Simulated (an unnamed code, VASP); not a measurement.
One calculation of SnO2, two programs

The input INCAR:

```
PREC     = Accurate       # precision mode
ENCUT    = 520            # plane-wave cutoff, eV
EDIFF    = 1E-6           # SCF threshold, eV
ISMEAR   = 0              # smearing method
SIGMA    = 0.05           # smearing width, eV
LREAL    = False          # projectors in reciprocal space
LASPH    = True           # aspherical terms in the spheres
NELM     = 80             # most SCF steps
ALGO     = Normal         # electronic algorithm
ISIF     = 2              # what is computed and relaxed
LWAVE    = False          # write WAVECAR
LCHARG   = False          # write CHGCAR
GGA      = PS             # functional
NBANDS   = 35             # bands
```

File KPOINTS:

```
Automatic mesh
0
Gamma
  6 6 8
```

File POSCAR:

```
SnO2
1.0
    4.7687243422      0.0000000000      0.0000000000
    0.0000000000      4.7687243422      0.0000000000
    0.0000000000      0.0000000000      3.2113691866
Sn O
2 4
Direct
    0.0000000000      0.0000000000     -0.0334748183
    0.5000000000      0.5000000000      0.5334748183
    0.2176265853      0.3949695495      0.0192072814
    0.2823734147      0.8949695495      0.4807927186
    0.7823734147      0.6050304505      0.0192072814
    0.7176265853      0.1050304505      0.4807927186
```

Input for the unnamed code:

```yaml
crystal:
  lattice:
    - [4.7687243422, 0.0, 0.0]
    - [0.0, 4.7687243422, 0.0]
    - [0.0, 0.0, 3.2113691866]
  atoms:
    - { symbol: Sn, position: [0.0, 0.0, -0.0334748183] }
    - { symbol: Sn, position: [0.5, 0.5, 0.5334748183] }
    - { symbol: O, position: [0.2176265853, 0.3949695495, 0.0192072814] }
    - { symbol: O, position: [0.2823734147, 0.8949695495, 0.4807927186] }
    - { symbol: O, position: [0.7823734147, 0.6050304505, 0.0192072814] }
    - { symbol: O, position: [0.7176265853, 0.1050304505, 0.4807927186] }
basis:
  ecutwfc: 520.0
kpoints:
  mp_grid: { grid: [6, 6, 8] }
hamiltonian:
  xc: pbesol
  pseudopotentials: { kind: paw, paw: { folder: soft_1 } }
scf:
  occupations: { method: gaussian, width: 0.05 }
output:
  forces: true
  stress: true
  eigenvalues: true
```

Change from the starting cell: mode 4 frozen in at -0.598 Å and mode 5 at -0.107 Å (largest displacements).

Alike in both runs: task single point; functional PBEsol; k mesh 6 × 6 × 8; occupations gaussian, width 0.05 eV; no spin polarisation.

```csv
,VASP,unnamed code
version,VASP 6.6.1,unnamed code
potentials or method,"VASP PAW PBE potentials, release 64 (Sn_d, O)","scalar-relativistic, plane waves, PAW"
plane-wave cutoff (eV),520,520
valence electrons in the cell,52,52
```

|  | VASP | unnamed code | unnamed code less VASP |
| --- | --- | --- | --- |
| gap on the k mesh at the Fermi level (eV) | 0.35 | 0.36 | +0.015 |
| least direct gap on the mesh (eV) | 0.35 | 0.36 | +0.015 |
| pressure (GPa) | -8.2 | -8.8 | -0.57 |
| traceless stress, the component that is largest in VASP (GPa) | -3.27 | -3.43 | -0.155 |
| rms of the force components (eV/Å) | 1.077 | 1.089 | +0.0113 |

VASP's potentials were made for PBE, not for PBEsol, and the unnamed code warns of the same on its side. Atom by atom the forces differ by 0.014 eV/Å (rms over components). The functional is the same, so the differences come from potentials, cutoffs and numerics.

Cost of the runs:

|  | unnamed code | VASP |
| --- | --- | --- |
| wall time | 20 s | not given |
| run on | 2 threads | 1 core |
| processor | Arm Neoverse N1 | Intel Xeon 8259CL |
| launch command | `dft run input.yaml --threads 2 --pin off --max-ram 4096MiB --backend cpu --events-out ev --progress --plain --runs-dir out` | `mpirun -np 1 vasp_std > vasp.out` |

Each run was timed once on a shared host, so it is rough. A time includes anything else that the run computed. The unnamed code was a development build.
